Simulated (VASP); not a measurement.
# W (Im-3m) in VASP: settings compared

W is run at these levels: PBE, RPBE; tasks: single point.

Everything below comes from runs of VASP 6.6.1. Logs are shortened: lines on timing, memory, paths and dates and some standing lists are left out, and cuts for length are marked.

### 1 The cell of the first run

Symmetry: Im-3m, No. 229, cubic system. The conventional cell has a = 3.185 Å, b = 3.185 Å, c = 3.185 Å, α = 90.00°, β = 90.00°, γ = 90.00°. Within 3.6 Å of W (site symmetry m-3m) lie 14 W at 2.76 to 3.18 Å.

### 2 Single point, PBE

INCAR reads:

```
  PREC = Accurate
  ENCUT = 520
  EDIFF = 1E-6
  ISMEAR = -1
  SIGMA = 0.08
  LREAL = False
  LASPH = True
  NELM = 80
  ALGO = Normal
  ISIF = 2
  LWAVE = False
  LCHARG = True
  GGA = PE
  LELF = True
  LVHAR = True
  NBANDS = 13
```

KPOINTS reads:

```
Automatic mesh
0
Gamma
  14 14 14
```

POSCAR reads:

```
W
1.0
   -1.5922712529      1.5922712529      1.5922712529
    1.5922712529     -1.5922712529      1.5922712529
    1.5922712529      1.5922712529     -1.5922712529
W
1
Direct
    0.0000000000      0.0000000000      0.0000000000
```

Potentials or basis: VASP PAW PBE potentials, release 64 (W_sv).

Run with:

```
cat potpaw_PBE.64/W_sv/POTCAR > POTCAR
mpirun -np 1 vasp_std > vasp.out
```

OUTCAR:

```text
PREC = Accurate
   ENCUT = 520
   EDIFF = 1E-6
   ISMEAR = -1
   LREAL = False
   LASPH = True
   NELM = 80
   ISIF = 2
   GGA = PE

 ion  position               nearest neighbor table
   1  0.000  0.000  0.000-

  LATTYP: Found a body centered cubic cell.
 ALAT       =     3.1845425058

  Lattice vectors:

 A1 = (  -1.5922712529,   1.5922712529,   1.5922712529)
 A2 = (   1.5922712529,  -1.5922712529,   1.5922712529)
 A3 = (   1.5922712529,   1.5922712529,  -1.5922712529)

Analysis of symmetry for initial positions (statically):
=====================================================================
 Subroutine PRICEL returns:
 Original cell was already a primitive cell.

 Routine SETGRP: Setting up the symmetry group for a
 body centered cubic supercell.

 Subroutine GETGRP returns: Found 48 space group operations
 (whereof 48 operations were pure point group operations)
 out of a pool of 48 trial point group operations.

The static configuration has the point symmetry O_h .

Analysis of symmetry for dynamics (positions and initial velocities):
=====================================================================
 Subroutine PRICEL returns:
 Original cell was already a primitive cell.

 Routine SETGRP: Setting up the symmetry group for a
 body centered cubic supercell.

 Subroutine GETGRP returns: Found 48 space group operations
 (whereof 48 operations were pure point group operations)
 out of a pool of 48 trial point group operations.

The dynamic configuration has the point symmetry O_h .

 Subroutine INISYM returns: Found 48 space group operations
 (whereof 48 operations are pure point group operations),
 and found     1 'primitive' translations

----------------------------------------------------------------------------------------

                                     Primitive cell

  volume of cell :      16.1477

  direct lattice vectors                    reciprocal lattice vectors
    -1.592271253  1.592271253  1.592271253     0.000000000  0.314016848  0.314016848
     1.592271253 -1.592271253  1.592271253     0.314016848  0.000000000  0.314016848
     1.592271253  1.592271253 -1.592271253     0.314016848  0.314016848  0.000000000

  length of vectors
     2.757894709  2.757894709  2.757894709     0.444086885  0.444086885  0.444086885

  position of ions in fractional coordinates (direct lattice)
     0.000000000  0.000000000  0.000000000

  ion indices of the primitive-cell ions
   primitive index   ion index
                 1           1

----------------------------------------------------------------------------------------

 KPOINTS: Automatic mesh

Automatic generation of k-mesh.
 Grid dimensions read from file:
 generate k-points for:   14   14   14

 Generating k-lattice:

  Cartesian coordinates                     Fractional coordinates (reciprocal lattice)
     0.000000000  0.022429775  0.022429775     0.071428571  0.000000000  0.000000000
     0.022429775  0.000000000  0.022429775     0.000000000  0.071428571  0.000000000
     0.022429775  0.022429775  0.000000000     0.000000000  0.000000000  0.071428571

  Length of vectors
     0.031720492  0.031720492  0.031720492

  Shift w.r.t. Gamma in fractional coordinates (k-lattice)
     0.000000000  0.000000000  0.000000000

 Subroutine IBZKPT returns following result:
 ===========================================

 Found    104 irreducible k-points:

 Following reciprocal coordinates:
            Coordinates               Weight
  0.000000  0.000000  0.000000      1.000000
  0.071429  0.000000  0.000000     12.000000
  0.142857  0.000000  0.000000     12.000000
  0.214286  0.000000  0.000000     12.000000
  0.285714  0.000000  0.000000     12.000000
  0.357143  0.000000  0.000000     12.000000
[... 16 lines left out ...]
  0.285714  0.285714  0.000000     24.000000
  0.357143  0.285714  0.000000     24.000000
 [... further k-points ...]
   k-points           NKPTS =    104   k-points in BZ     NKDIM =    104   number of bands    NBANDS=     13
   number of dos      NEDOS =    301   number of ions     NIONS =      1
   total plane-waves  NPLWV =  13824
   dimension x,y,z NGX =    24 NGY =   24 NGZ =   24
   dimension x,y,z NGXF=    48 NGYF=   48 NGZF=   48
   ions per type =               1
   NGX,Y,Z   is equivalent  to a cutoff of  14.47, 14.47, 14.47 a.u.
   NGXF,Y,Z  is equivalent  to a cutoff of  28.93, 28.93, 28.93 a.u.
 SYSTEM =  unknown system
   PREC   = accura    normal or accurate (medium, high low for compatibility)
   ISTART =      0    job   : 0-new  1-cont  2-samecut
   ICHARG =      2    charge: 1-file 2-atom 10-const
   ISPIN  =      1    spin polarized calculation?
   LNONCOLLINEAR =      F non collinear calculations
   LSORBIT =      F    spin-orbit coupling
   LASPH  =      T    aspherical Exc in radial PAW
   ENCUT  =  520.0 eV  38.22 Ry    6.18 a.u.   5.13  5.13  5.13*2*pi/ulx,y,z
   NELM   =     80;   NELMIN=  2; NELMDL= -5     # of ELM steps
   EDIFF  = 0.1E-05   stopping-criterion for ELM
   LREAL  =      F    real-space projection
   EDIFFG = 0.1E-04   stopping-criterion for IOM
   NSW    =      0    number of steps for IOM
   IBRION =     -1    ionic relax: 0-MD 1-quasi-New 2-CG
   NFREE  =      0    steps in history (QN), initial steepest desc. (CG)
   ISIF   =      2    stress and relaxation
   ISYM   =      2    0-nonsym 1-usesym 2-fastsym
   POTIM  = 0.5000    time-step for ionic-motion
   TEBEG  =    0.0;   TEEND  =   0.0 temperature during run
   PSTRESS=    0.0 pullay stress
   NELECT =      14.0000    total number of electrons
   NUPDOWN=      -1.0000    fix difference up-down
   EMIN   =  10.00;   EMAX   =-10.00  energy-range for DOS
   EFERMI =   0.00;   METHOD = LEGACY
   ISMEAR =    -1;   SIGMA  =   0.08  broadening in eV -4-tet -1-fermi 0-gaus
   EFERMI_NEDOS =   21; number of points for ismear=-14 and -15
   IALGO  =     38    algorithm
   IMIX   =      4    mixing-type and parameters
     AMIX     =   0.40;   BMIX     =  1.00
     AMIX_MAG =   1.60;   BMIX_MAG =  1.00
  volume/ion in A,a.u.               =      16.15       108.97
  Fermi-wavevector in a.u.,A,eV,Ry     =   1.561039  2.949936 33.155264  2.436843
  Thomas-Fermi vector in A             =   2.664163
   LORBIT       =      0    0 simple, 1 ext, 2 COOP (PROOUT), +10 PAW based schemes
   GGA     = PE    functional components
[... 5 lines left out ...]
 non-spin polarized calculation
  energy-cutoff  :      520.00
  volume of cell :       16.15
 maximum number of plane-waves:       466
 NGX is ok and might be reduce to    24
   NGX = 11   NGY = 11   NGZ = 11

 number of electron      14.0000002 magnetization

 Free energy of the ion-electron system (eV)
  ---------------------------------------------------
  ext. energy  EPLUGINS =         0.00000000
  ---------------------------------------------------
  free energy    TOTEN  =       -12.95412727 eV

  energy without entropy =      -12.94135792  energy(sigma->0) =      -12.94774259

 E-fermi :  11.2442     XC(G=0): -13.5376

 val. band max:       11.1898948976   @ k =   0.5000   0.5000   0.2143
 cond. band min:      11.2664123377   @ k =  -0.4286   0.5000   0.2857
 fundamental gap:      0.0765174401
 Fermi energy:        11.2442036167

 k-point     1 :       0.0000    0.0000    0.0000
  band No.  band energies     occupation
      1     -63.0391      2.00000
      2     -26.6268      2.00000
      3     -26.6268      2.00000
      4     -26.6268      2.00000
      5       1.6434      2.00000
      6       9.9748      2.00000
      7       9.9748      2.00000
      8       9.9748      2.00000
      9      13.3918      0.00000
     10      13.3918      0.00000
     11      25.6531      0.00000
     12      25.6531      0.00000
     13      25.6531      0.00000

 k-point     2 :       0.0714    0.0000    0.0000
  band No.  band energies     occupation
      1     -63.0331      2.00000
      2     -26.6915      2.00000
      3     -26.6471      2.00000
      4     -26.6271      2.00000
      5       1.8843      2.00000
      6       9.8295      2.00000
      7       9.9397      2.00000
      8      10.2072      2.00000
      9      13.1671      0.00000
     10      13.3939      0.00000
     11      25.8545      0.00000
     12      26.0635      0.00000
     13      26.2286      0.00000

 k-point     3 :       0.1429    0.0000    0.0000
  band No.  band energies     occupation
      1     -63.0160      2.00000
      2     -26.8696      2.00000
      3     -26.7035      2.00000
      4     -26.6279      2.00000
      5       2.5626      2.00000
      6       9.4476      2.00000
      7       9.7722      2.00000
      8      10.8919      1.97583
      9      12.7870      0.00000
     10      13.4182      0.00000
     11      26.2734      0.00000
     12      27.2361      0.00000
     13      27.5124      0.00000
[... 305 lines left out ...]
 k-point    23 :       0.2857    0.2857    0.0000
  band No.  band energies     occupation
      1     -62.9048      2.00000
      2     -27.6032      2.00000
      3     -27.2826      2.00000
      4     -26.7723      2.00000
      5       6.7133      2.00000
      6       8.0697      2.00000
      7       9.0242      2.00000
      8      13.3620      0.00000
      9      14.1819      0.00000
     10      19.7230      0.00000
     11      20.3063      0.00000
     12      24.2498      0.00000
     13      27.6248      0.00000

 k-point    24 :       0.3571    0.2857    0.0000
  band No.  band energies     occupation
      1     -62.9009      2.00000
      2     -27.5572      2.00000
      3     -27.3727      2.00000
      4     -26.7788      2.00000
      5       6.8172      2.00000
      6       8.2269      2.00000
      7       8.9087      2.00000
      8      13.6063      0.00000
      9      14.1855      0.00000
     10      19.3203      0.00000
     11      21.1632      0.00000
     12      23.1955      0.00000
     13      28.0863      0.00000

 [... further k-points ...]
[... 5 lines left out ...]
  --------------------------------------------------------------------------------------
  -------------------------------------------------------------------------------------
  Total        0.0498155      0.0498155      0.0498155      0.0000000     -0.0000000      0.0000000
  in kB        4.9427007      4.9427007      4.9427007      0.0000000     -0.0000000      0.0000000
  external PRESSURE =       4.9427007 kB  Pullay stress =       0.0000000 kB

 VOLUME and BASIS-vectors are now :
 -----------------------------------------------------------------------------
  energy-cutoff  :      520.00
  volume of cell :       16.15
      direct lattice vectors                 reciprocal lattice vectors
    -1.592271253  1.592271253  1.592271253     0.000000000  0.314016848  0.314016848
     1.592271253 -1.592271253  1.592271253     0.314016848  0.000000000  0.314016848
     1.592271253  1.592271253 -1.592271253     0.314016848  0.314016848  0.000000000

 POSITION                                       TOTAL-FORCE (eV/Angst)
 -----------------------------------------------------------------------------------
      0.00000      0.00000      0.00000         0.000000      0.000000      0.000000
 -----------------------------------------------------------------------------------
    total drift:                                0.000000      0.000000      0.000000

  FREE ENERGIE OF THE ION-ELECTRON SYSTEM (eV)
  ---------------------------------------------------
  free  energy   TOTEN  =       -12.9541272667 eV

  energy  without entropy=      -12.9413579195  energy(sigma->0) =      -12.94774259
```

Wall time 11 s (1 thread of Intel Xeon Platinum 8488C (Sapphire Rapids), shared host); peak memory 0.15 GiB.

What came out:

```
Free energy            : -12.9541 eV
Pressure               : 0.5 GPa
Band gap on the k mesh : zero (band 7 reaches 16.20 eV, above the bottom of band 8 at 9.97 eV)
```

Caveat: spin-orbit coupling is left out, which moves the levels of the heavy elements.

[end of part 1 of 3]
